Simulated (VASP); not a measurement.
A run of VASP 6.6.1 is set up as follows.

POSCAR

```
HfS2
1.0
    3.6302934612      0.0000000000      0.0000000000
   -1.8151467306      3.1439263606      0.0000000000
    0.0000000000      0.0000000000      5.8783536162
Hf S
1 2
Direct
    0.0000000000      0.0000000000      0.0000000000
    0.3333333333      0.6666666667      0.2446282338
    0.6666666667      0.3333333333      0.7553717662
```

Contents of INCAR.step1:

```
PREC     = Accurate       # precision mode
ENCUT    = 440            # plane-wave cutoff, eV
EDIFF    = 1E-5           # SCF threshold, eV
ISMEAR   = 0              # smearing method
SIGMA    = 0.01           # smearing width, eV
LREAL    = False          # projectors in reciprocal space
LASPH    = True           # aspherical terms in the spheres
NELM     = 120            # most SCF steps
ALGO     = Normal         # electronic algorithm
ISIF     = 2              # what is computed and relaxed
LWAVE    = True           # write WAVECAR
GGA      = PE             # functional
NBANDS   = 18             # bands
GGA_COMPAT= False
```

File INCAR.step2:

```
PREC     = Accurate       # precision mode
ENCUT    = 440            # plane-wave cutoff, eV
EDIFF    = 1E-6           # SCF threshold, eV
ISMEAR   = 0              # smearing method
SIGMA    = 0.01           # smearing width, eV
LREAL    = False          # projectors in reciprocal space
LASPH    = True           # aspherical terms in the spheres
NELM     = 120            # most SCF steps
ALGO     = Normal         # electronic algorithm
ISIF     = 2              # what is computed and relaxed
LWAVE    = False          # write WAVECAR
LCHARG   = True           # write CHGCAR
METAGGA  = R2SCAN         # meta-GGA
LHFCALC  = True           # exact exchange
AEXX     = 0.1            # exact-exchange fraction
LMIXTAU  = True         
PRECFOCK = Normal       
LELF     = True           # ELF
LVHAR    = True         
ISTART   = 1            
NBANDS   = 18             # bands
GGA_COMPAT= False
```

KPOINTS

```
Automatic mesh
0
Gamma
  6 6 4
```

Potentials or basis: VASP PAW PBE potentials, release 64 (Hf_pv, S).

Command:

```bash
$ cat potpaw_PBE.64/Hf_pv/POTCAR potpaw_PBE.64/S/POTCAR > POTCAR
$ cp INCAR.step1 INCAR
$ mpirun -np 1 vasp_std > vasp.out
$ cp INCAR.step2 INCAR
$ mpirun -np 1 vasp_std > vasp.out
```

Question: Estimate the largest force.

Answer: 0.194 eV/Å.

Question: Estimate the pressure.

Answer: -0.2 GPa.

Question: Predict the band gap on the k mesh.

Answer: 1.93 eV (least direct gap 2.85 eV).

Forces in eV/Å, atoms in the order of the input:
```
Hf   0.000  0.000  0.000
S    0.000  0.000 -0.194
S    0.000  0.000  0.194
```

Caveat: the PAW data sets were made with another functional, which shifts forces and pressure a little; spin-orbit coupling is left out, which moves the levels of the heavy elements. A k mesh can miss the band edges.

Cost: the r2SCANh single point behind this (3 atoms in its input) needed 87 min of wall time on one MPI rank of virtual AMD Turin. The host was shared with other jobs, which can slow a run.
